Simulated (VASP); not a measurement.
# BaCdCl4 (P-6m2) in VASP: a series of runs

Runs on BaCdCl4. Level: PBE. Tasks: single point.

Program: VASP 6.6.1. These are calculated values, not measurements. Logs are shortened: lines on timing, memory, paths and dates and some standing lists are left out, and cuts for length are marked.

**1. The cell of the first run**

Symmetry: P-6m2, No. 187, hexagonal system. The conventional cell has a = 6.669 Å, b = 6.669 Å, c = 4.338 Å, α = 90.00°, β = 90.00°, γ = 120.00°. Within 5.1 Å of Ba (site symmetry -6m2) lie 15 Cl at 3.85 to 3.98 Å and 3 Cd at 3.85 Å and 2 Ba at 4.34 Å. Within 3.7 Å of Cd (site symmetry -6m2) lie 6 Cl at 2.82 Å. Within 3.9 Å of Cl (site symmetry -6m2) lie 6 Cl at 2.98 Å and 3 Cd at 3.85 Å and 3 Ba at 3.85 Å. Within 3.7 Å of Cl (site symmetry mm2) lie 2 Cd at 2.82 Å and 6 Cl at 2.98 to 3.55 Å.

The cell was generated, and may not be a known phase.

**2. Single point, PBE**

INCAR reads:

```
ALGO     = Normal         # electronic algorithm
EDIFF    = 1E-6           # SCF threshold, eV
ENCUT    = 500            # plane-wave cutoff, eV
GGA      = PE             # functional
GGA_COMPAT= F            
ISIF     = 2              # what is computed and relaxed
ISMEAR   = 0              # smearing method
LASPH    = T              # aspherical terms in the spheres
LCHARG   = F              # write CHGCAR
LREAL    = F              # projectors in reciprocal space
LWAVE    = F              # write WAVECAR
NBANDS   = 34             # bands
NELM     = 120            # most SCF steps
PREC     = Accurate       # precision mode
SIGMA    = 0.15           # smearing width, eV
```

KPOINTS reads:

```
k-points
0
Gamma
  2 2 3
```

POSCAR reads:

```
BaCdCl4
1.0
    6.6685731291      0.0000000000      0.0000000000
   -3.3342865646      5.7751537368      0.0000000000
    0.0000000000      0.0000000000      4.3382624119
Ba Cd Cl
1 1 4
Direct
    0.0000000000      0.0000000000      0.0000000000
    0.3333333333      0.6666666667      0.0000000000
    0.6666666667      0.3333333333      0.0000000000
    1.0214687967      0.5107343984      0.5000000000
    0.4892656016      0.5107343984      0.5000000000
    0.4892656016     -0.0214687967      0.5000000000
```

Potentials or basis: VASP PAW PBE potentials, release 64 (Ba_sv, Cd, Cl).

Launch:

```console
$ cat potpaw_PBE.64/Ba_sv/POTCAR potpaw_PBE.64/Cd/POTCAR potpaw_PBE.64/Cl/POTCAR > POTCAR
$ mpirun -np 1 vasp_std > vasp.out
```

OUTCAR:

```text
EDIFF = 1E-6
   ENCUT = 500
   GGA = PE
   ISIF = 2
   ISMEAR = 0
   LASPH = T
   LREAL = F
   NELM = 120
   PREC = Accurate

 ion  position               nearest neighbor table
   1  0.000  0.000  0.000-   2 3.85   2 3.85   2 3.85
   2  0.333  0.667  0.000-   4 2.82   4 2.82   6 2.82   6 2.82   5 2.82   5 2.82   1 3.85   1 3.85
                             1 3.85
   3  0.667  0.333  0.000-
   4  0.021  0.511  0.500-   2 2.82   2 2.82
   5  0.489  0.511  0.500-   2 2.82   2 2.82
   6  0.489  0.979  0.500-   2 2.82   2 2.82

  LATTYP: Found a hexagonal cell.
 ALAT       =     6.6685731291
 C/A-ratio  =     0.6505533235

  Lattice vectors:

 A1 = (   6.6685731291,   0.0000000000,   0.0000000000)
 A2 = (  -3.3342865646,   5.7751537368,   0.0000000000)
 A3 = (   0.0000000000,   0.0000000000,   4.3382624119)

Analysis of symmetry for initial positions (statically):
=====================================================================
 Subroutine PRICEL returns:
 Original cell was already a primitive cell.

 Routine SETGRP: Setting up the symmetry group for a
 hexagonal supercell.

 Subroutine GETGRP returns: Found 12 space group operations
 (whereof 12 operations were pure point group operations)
 out of a pool of 24 trial point group operations.

The static configuration has the point symmetry D_3h.

Analysis of symmetry for dynamics (positions and initial velocities):
=====================================================================
 Subroutine PRICEL returns:
 Original cell was already a primitive cell.

 Routine SETGRP: Setting up the symmetry group for a
 hexagonal supercell.

 Subroutine GETGRP returns: Found 12 space group operations
 (whereof 12 operations were pure point group operations)
 out of a pool of 24 trial point group operations.

The dynamic configuration has the point symmetry D_3h.

 Subroutine INISYM returns: Found 12 space group operations
 (whereof 12 operations are pure point group operations),
 and found     1 'primitive' translations

----------------------------------------------------------------------------------------

                                     Primitive cell

  volume of cell :     167.0753

  direct lattice vectors                    reciprocal lattice vectors
     6.668573129  0.000000000  0.000000000     0.149957117  0.086577782  0.000000000
    -3.334286565  5.775153737  0.000000000     0.000000000  0.173155564  0.000000000
     0.000000000  0.000000000  4.338262412     0.000000000  0.000000000  0.230507034

  length of vectors
     6.668573129  6.668573129  4.338262412     0.173155564  0.173155564  0.230507034

  position of ions in fractional coordinates (direct lattice)
     0.000000000  0.000000000  0.000000000
     0.333333333  0.666666667  0.000000000
     0.666666667  0.333333333  0.000000000
     0.021468797  0.510734398  0.500000000
     0.489265602  0.510734398  0.500000000
     0.489265602  0.978531203  0.500000000

  ion indices of the primitive-cell ions
   primitive index   ion index
                 1           1
                 2           2
                 3           3
                 4           4
                 5           5
                 6           6

----------------------------------------------------------------------------------------

 KPOINTS: k-points

Automatic generation of k-mesh.
 Grid dimensions read from file:
 generate k-points for:    2    2    3

 Generating k-lattice:

  Cartesian coordinates                     Fractional coordinates (reciprocal lattice)
     0.074978558  0.043288891  0.000000000     0.500000000  0.000000000  0.000000000
     0.000000000  0.086577782  0.000000000     0.000000000  0.500000000  0.000000000
     0.000000000  0.000000000  0.076835678     0.000000000  0.000000000  0.333333333

  Length of vectors
     0.086577782  0.086577782  0.076835678

  Shift w.r.t. Gamma in fractional coordinates (k-lattice)
     0.000000000  0.000000000  0.000000000

 Subroutine IBZKPT returns following result:
 ===========================================

 Found      4 irreducible k-points:

 Following reciprocal coordinates:
            Coordinates               Weight
  0.000000  0.000000  0.000000      1.000000
  0.500000 -0.000000  0.000000      3.000000
  0.000000  0.000000  0.333333      2.000000
  0.500000 -0.000000  0.333333      6.000000
   k-points           NKPTS =      4   k-points in BZ     NKDIM =      4   number of bands    NBANDS=     34
   number of dos      NEDOS =    301   number of ions     NIONS =      6
   total plane-waves  NPLWV =  80000
   dimension x,y,z NGX =    50 NGY =   50 NGZ =   32
   dimension x,y,z NGXF=   100 NGYF=  100 NGZF=   64
   ions per type =               1   1   4
   NGX,Y,Z   is equivalent  to a cutoff of  12.46, 12.46, 12.26 a.u.
   NGXF,Y,Z  is equivalent  to a cutoff of  24.93, 24.93, 24.53 a.u.
 SYSTEM =  unknown system
   PREC   = accura    normal or accurate (medium, high low for compatibility)
   ISTART =      0    job   : 0-new  1-cont  2-samecut
   ICHARG =      2    charge: 1-file 2-atom 10-const
   ISPIN  =      1    spin polarized calculation?
   LNONCOLLINEAR =      F non collinear calculations
   LSORBIT =      F    spin-orbit coupling
   LASPH  =      T    aspherical Exc in radial PAW
   ENCUT  =  500.0 eV  36.75 Ry    6.06 a.u.  12.16 12.16  7.91*2*pi/ulx,y,z
   NELM   =    120;   NELMIN=  2; NELMDL= -5     # of ELM steps
   EDIFF  = 0.1E-05   stopping-criterion for ELM
   LREAL  =      F    real-space projection
   EDIFFG = 0.1E-04   stopping-criterion for IOM
   NSW    =      0    number of steps for IOM
   IBRION =     -1    ionic relax: 0-MD 1-quasi-New 2-CG
   NFREE  =      0    steps in history (QN), initial steepest desc. (CG)
   ISIF   =      2    stress and relaxation
   ISYM   =      2    0-nonsym 1-usesym 2-fastsym
   POTIM  = 0.5000    time-step for ionic-motion
   TEBEG  =    0.0;   TEEND  =   0.0 temperature during run
   PSTRESS=    0.0 pullay stress
   NELECT =      50.0000    total number of electrons
   NUPDOWN=      -1.0000    fix difference up-down
   EMIN   =  10.00;   EMAX   =-10.00  energy-range for DOS
   EFERMI =   0.00;   METHOD = LEGACY
   ISMEAR =     0;   SIGMA  =   0.15  broadening in eV -4-tet -1-fermi 0-gaus
   EFERMI_NEDOS =   21; number of points for ismear=-14 and -15
   IALGO  =     38    algorithm
   IMIX   =      4    mixing-type and parameters
     AMIX     =   0.40;   BMIX     =  1.00
     AMIX_MAG =   1.60;   BMIX_MAG =  1.00
  volume/ion in A,a.u.               =      27.85       187.91
  Fermi-wavevector in a.u.,A,eV,Ry     =   1.095033  2.069313 16.314724  1.199098
  Thomas-Fermi vector in A             =   2.231349
   LORBIT       =      0    0 simple, 1 ext, 2 COOP (PROOUT), +10 PAW based schemes
   GGA     = PE    functional components
   LHFCALC =     F    Hartree Fock is set to
   AEXX    =    0.0000 exact exchange contribution
   IVDW    =     0    specifies the selected vdW correction
   LEPSILON=     F    determine dielectric tensor
   LRPA    =     F    only Hartree local field effects (RPA)
 non-spin polarized calculation
 Gauss-broadening in eV      SIGMA  =   0.15
  energy-cutoff  :      500.00
  volume of cell :      167.08
 maximum number of plane-waves:      4250
 NGX is ok and might be reduce to    50

 number of electron      49.9999993 magnetization

 Free energy of the ion-electron system (eV)
  ---------------------------------------------------
  ext. energy  EPLUGINS =         0.00000000
  ---------------------------------------------------
  free energy    TOTEN  =       -15.16788415 eV

  energy without entropy =      -15.13673881  energy(sigma->0) =      -15.15231148

 E-fermi :   2.4970     XC(G=0):  -8.7571

 val. band max:        2.3974006405   @ k =   0.5000  -0.0000   0.3333
 cond. band min:       2.6478810893   @ k =   0.0000   0.0000   0.0000
 fundamental gap:      0.2504804489
 Fermi energy:         2.4969501638

 k-point     1 :       0.0000    0.0000    0.0000
  band No.  band energies     occupation
      1     -27.2850      2.00000
      2     -12.8784      2.00000
      3     -12.3358      2.00000
      4     -12.2758      2.00000
      5     -12.2758      2.00000
      6     -11.9311      2.00000
[... 26 lines left out ...]
     33       7.9382      0.00000
     34       7.9382      0.00000

 k-point     2 :       0.5000   -0.0000    0.0000
  band No.  band energies     occupation
      1     -27.2849      2.00000
      2     -12.7730      2.00000
      3     -12.3353      2.00000
      4     -12.3305      2.00000
      5     -12.3284      2.00000
      6     -12.1068      2.00000
[... 26 lines left out ...]
     33       7.6025      0.00000
     34       7.6362      0.00000

 k-point     3 :       0.0000    0.0000    0.3333
  band No.  band energies     occupation
      1     -27.2719      2.00000
      2     -12.7896      2.00000
      3     -12.4099      2.00000
      4     -12.2510      2.00000
      5     -12.2510      2.00000
      6     -11.9135      2.00000
[... 26 lines left out ...]
     33       7.6314      0.00000
     34       7.6314      0.00000

 k-point     4 :       0.5000   -0.0000    0.3333
  band No.  band energies     occupation
      1     -27.2718      2.00000
      2     -12.5964      2.00000
      3     -12.5332      2.00000
      4     -12.2671      2.00000
      5     -12.2320      2.00000
      6     -12.0822      2.00000
[... 26 lines left out ...]
     33       7.7670      0.00000
     34       8.9509      0.00000

------------------------ aborting loop because EDIFF is reached ----------------------------------------

  FORCE on cell =-STRESS in cart. coord.  units (eV):
  Direction    XX          YY          ZZ          XY          YZ          ZX
  --------------------------------------------------------------------------------------
  -------------------------------------------------------------------------------------
  Total        0.4882444      0.4882444     -0.0176894     -0.0000000      0.0000000      0.0000000
  in kB        4.6820449      4.6820449     -0.1696332     -0.0000000      0.0000000      0.0000000
  external PRESSURE =       3.0648188 kB  Pullay stress =       0.0000000 kB

 VOLUME and BASIS-vectors are now :
 -----------------------------------------------------------------------------
  energy-cutoff  :      500.00
  volume of cell :      167.08
      direct lattice vectors                 reciprocal lattice vectors
     6.668573129  0.000000000  0.000000000     0.149957117  0.086577782  0.000000000
    -3.334286565  5.775153737  0.000000000     0.000000000  0.173155564  0.000000000
     0.000000000  0.000000000  4.338262412     0.000000000  0.000000000  0.230507034

 POSITION                                       TOTAL-FORCE (eV/Angst)
 -----------------------------------------------------------------------------------
      0.00000      0.00000      0.00000        -0.000000      0.000000     -0.000000
     -0.00000      3.85010      0.00000        -0.000000      0.000000     -0.000000
      3.33429      1.92505      0.00000        -0.000000      0.000000     -0.000000
     -1.55977      2.94957      2.16913         0.019975      0.011533     -0.000000
      1.55977      2.94957      2.16913        -0.019975      0.011533     -0.000000
     -0.00000      5.65117      2.16913         0.000000     -0.023065      0.000000
 -----------------------------------------------------------------------------------
    total drift:                                0.000000     -0.000000     -0.000000

  FREE ENERGIE OF THE ION-ELECTRON SYSTEM (eV)
  ---------------------------------------------------
  free  energy   TOTEN  =       -15.1678841548 eV

  energy  without entropy=      -15.1367388090  energy(sigma->0) =      -15.15231148
```

Run time: 22 s. Hardware: 1 thread of Intel Xeon 8481C, shared host; peak memory 0.27 GiB.

What came out:

* Free energy: -15.1679 eV
* Pressure: 0.3 GPa
* Largest force: 0.023 eV/Å
* Band gap on the k mesh: zero (bands 25 and 26 overlap by 0.10 eV)

Forces in eV/Å, atoms in the order of the input:
```
Ba   0.000  0.000  0.000
Cd   0.000  0.000  0.000
Cl   0.000  0.000  0.000
Cl   0.020  0.012  0.000
Cl  -0.020  0.012  0.000
Cl   0.000 -0.023  0.000
```

Caveat: the k points lie up to 0.54 Å⁻¹ apart; semilocal functionals underestimate gaps, and a narrow one can read as zero; spin-orbit coupling is left out, which moves the levels of the heavy elements.

**3. Single point, PBE**

This run uses another cell than the first one, of 40.54 Å³/atom.

INCAR reads:

```
SYSTEM = BaCdCl4
PREC     = Accurate       ! precision mode
ENCUT    = 500            ! plane-wave cutoff, eV
EDIFF    = 1E-6           ! SCF threshold, eV
ISMEAR   = 0              ! smearing method
SIGMA    = 0.15           ! smearing width, eV
LREAL    = .FALSE.        ! projectors in reciprocal space
LASPH    = .TRUE.         ! aspherical terms in the spheres
NELM     = 120            ! most SCF steps
ALGO     = Normal         ! electronic algorithm
ISIF     = 2              ! what is computed and relaxed
LWAVE    = .FALSE.        ! write WAVECAR
LCHARG   = .FALSE.        ! write CHGCAR
GGA      = PE             ! functional
NBANDS   = 34             ! bands
GGA_COMPAT= .FALSE.
```

KPOINTS reads:

```
Automatic mesh
0
G
  2 2 3
  0 0 0
```

POSCAR reads:

```
BaCdCl4
1.0
    7.1658062196     -0.0000000032      0.0000000000
   -3.5829031071      6.2057702264      0.0000000000
    0.0000000000      0.0000000000      5.4696536229
Ba Cd Cl
1 1 4
Direct
    0.0000000000      0.0000000000      0.0000000000
    0.3333333333      0.6666666667      0.5000000000
    0.3333333333      0.6666666667      0.0000000000
    0.5250743887      0.4749256113      0.5000000000
    0.5250743887      0.0501487774      0.5000000000
    0.9498512226      0.4749256113      0.5000000000
```

Potentials or basis: VASP PAW PBE potentials, release 64 (Ba_sv, Cd, Cl).

Launch:

```console
$ cat potpaw_PBE.64/Ba_sv/POTCAR potpaw_PBE.64/Cd/POTCAR potpaw_PBE.64/Cl/POTCAR > POTCAR
$ mpirun -np 1 vasp_std > vasp.out
```

It took 42 s on 1 thread of Intel Xeon 8481C, shared host; peak memory 0.34 GiB.

The run converged. Its results:

```
Free energy            : -16.8594 eV
Pressure               : 0.4 GPa
Largest force          : 0.029 eV/Å
Band gap on the k mesh : 1.39 eV
```

Forces in eV/Å, atoms in the order of the input:
```
Ba   0.000  0.000  0.000
Cd   0.000  0.000  0.000
Cl   0.000  0.000  0.000
Cl   0.025 -0.014  0.000
Cl   0.000  0.029  0.000
Cl  -0.025 -0.014  0.000
```

Stress tensor (GPa, compression positive):
```
0.35 0.00 0.00
0.00 0.35 0.00
0.00 0.00 0.54
```

Levels at points of the mesh, in eV from the valence-band top:
```
           k point  band 22  band 23  band 24  band 25  band 26  band 27  band 28  band 29
(0.00, 0.00, 0.00)    -0.80    -0.44     0.00     0.00     1.39     2.53     2.80     2.80
(0.50, 0.00, 0.00)    -0.81    -0.79    -0.56    -0.10     1.86     2.80     2.87     3.00
```

Caveat: the k points lie up to 0.51 Å⁻¹ apart; spin-orbit coupling is left out, which moves the levels of the heavy elements. A k mesh can miss the band edges.

The gap in the log of VASP goes by the Fermi energy; the results here count the filled bands.